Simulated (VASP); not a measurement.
A run of VASP 6.6.1 is set up as follows.

File INCAR:

```
SYSTEM = Cd2SO
PREC     = Accurate       ! precision mode
ENCUT    = 600            ! plane-wave cutoff, eV
EDIFF    = 1E-7           ! SCF threshold, eV
ISMEAR   = 0              ! smearing method
SIGMA    = 0.15           ! smearing width, eV
LREAL    = .FALSE.        ! projectors in reciprocal space
LASPH    = .TRUE.         ! aspherical terms in the spheres
NELM     = 120            ! most SCF steps
ALGO     = Normal         ! electronic algorithm
ISIF     = 3              ! what is computed and relaxed
LWAVE    = .FALSE.        ! write WAVECAR
LCHARG   = .FALSE.        ! write CHGCAR
GGA      = PE             ! functional
IBRION   = 2              ! ionic algorithm
NSW      = 36             ! ionic steps
EDIFFG   = -0.08          ! ionic threshold
GGA_COMPAT= .FALSE.      
NELMIN   = 4
```

File KPOINTS:

```
Automatic mesh
0
G
  5 5 2
  0 0 0
```

Contents of POSCAR:

```
Cd2SO
1.0
    3.0280732200      0.0000000000      0.0000000000
    0.0000000000      3.0280732200      0.0000000000
    0.0000000000      0.0000000000      7.5597409300
Cd S O
2 1 1
Direct
    0.5000000000      0.5000000000      0.2300000000
    0.5000000000      0.5000000000      0.7700000000
    0.0000000000      0.0000000000      0.5000000000
    0.0000000000      0.0000000000      0.0000000000
```

Potentials or basis: VASP PAW PBE potentials, release 64 (Cd, S, O).

Command:

```console
$ cat potpaw_PBE.64/Cd/POTCAR potpaw_PBE.64/S/POTCAR potpaw_PBE.64/O/POTCAR > POTCAR
$ mpirun -np 1 vasp_std > vasp.out
```

Problem. Predict the relaxed volume.

Solution. 16.27 Å³/atom.

Problem. Predict the relaxed cell.

Solution. a = 3.140 Å, b = 3.140 Å, c = 6.602 Å, α = 90.00°, β = 90.00°, γ = 90.00°.

Stress tensor (GPa, compression positive):
```
-0.01  0.00  0.00
 0.00 -0.01  0.00
 0.00  0.00  0.13
```

Caveat: the k points lie up to 0.48 Å⁻¹ apart in the final cell, too coarse for converged energies and pressures of a metal.

Time and hardware: the PBE cell relaxation behind this (4 atoms in its input) took 2 min on one MPI rank of Intel Xeon 8481C. The host was shared with other jobs.
